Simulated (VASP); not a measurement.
Write the native input for VASP 6.6.1 that does the following.

| Quantity | Value |
| --- | --- |
| Task | relaxation of cell and atoms |
| Functional | LDA |
| Potentials or basis | VASP PAW LDA potentials, release 64 (Cd, Ti_sv) |
| Cutoff | 500 eV |
| k mesh | 6 × 6 × 6 |
| Occupations | fermi-dirac, width 0.1 eV |
| Spin | no spin polarisation |
| Dipole correction | no |
| Further INCAR settings | ALGO = Normal; EDIFF = 1e-07; IBRION = 2; EDIFFG = -0.03; NSW = 80; ISIF = 3 |

The structure of Ti3Cd lies in POSCAR:

```
Ti3Cd
1.0
    4.1500000000      0.0000000000      0.0000000000
    0.0000000000      4.1500000000      0.0000000000
    0.0000000000      0.0000000000      4.1500000000
Cd Ti
1 3
Direct
    0.0000000000      0.0000000000      0.0000000000
    0.0000000000      0.5000000000      0.5000000000
    0.5000000000      0.0000000000      0.5000000000
    0.5000000000      0.5000000000      0.0000000000
```

The input as run:

INCAR

```
SYSTEM = Ti3Cd
PREC = Accurate
ENCUT = 500
EDIFF = 1E-7
ISMEAR = -1
SIGMA = 0.1
LREAL = .False.
LASPH = .True.
NELM = 120
ALGO = Normal
ISIF = 3
LWAVE = .False.
LCHARG = .False.
GGA = CA
IBRION = 2
NSW = 80
EDIFFG = -0.03
GGA_COMPAT = .False.
NELMIN = 4
```

KPOINTS

```
Automatic mesh
0
Gamma
  6 6 6
  0 0 0
```

Potentials or basis: VASP PAW LDA potentials, release 64 (Cd, Ti_sv).

Launch:

```sh
$ cat potpaw_LDA.64/Cd/POTCAR potpaw_LDA.64/Ti_sv/POTCAR > POTCAR
$ mpirun -np 1 vasp_std > vasp.out
```

Results of the run:

The relaxed volume is 16.56 Å³/atom. The relaxed cell is a = 4.046 Å, b = 4.046 Å, c = 4.046 Å, α = 90.00°, β = 90.00°, γ = 90.00°, the space group after relaxing (to 0.1 Å) is Pm-3m (No. 221) and the energy gained by relaxing is 36.0 meV/atom. The ionic steps are 3. The pressure after relaxing is -0.1 GPa and the band gap on the k mesh is zero (bands 24 and 25 overlap by 0.55 eV).

Run time: 2 min on 1 thread of Intel Xeon 8481C (shared host), peak memory 0.17 GiB.
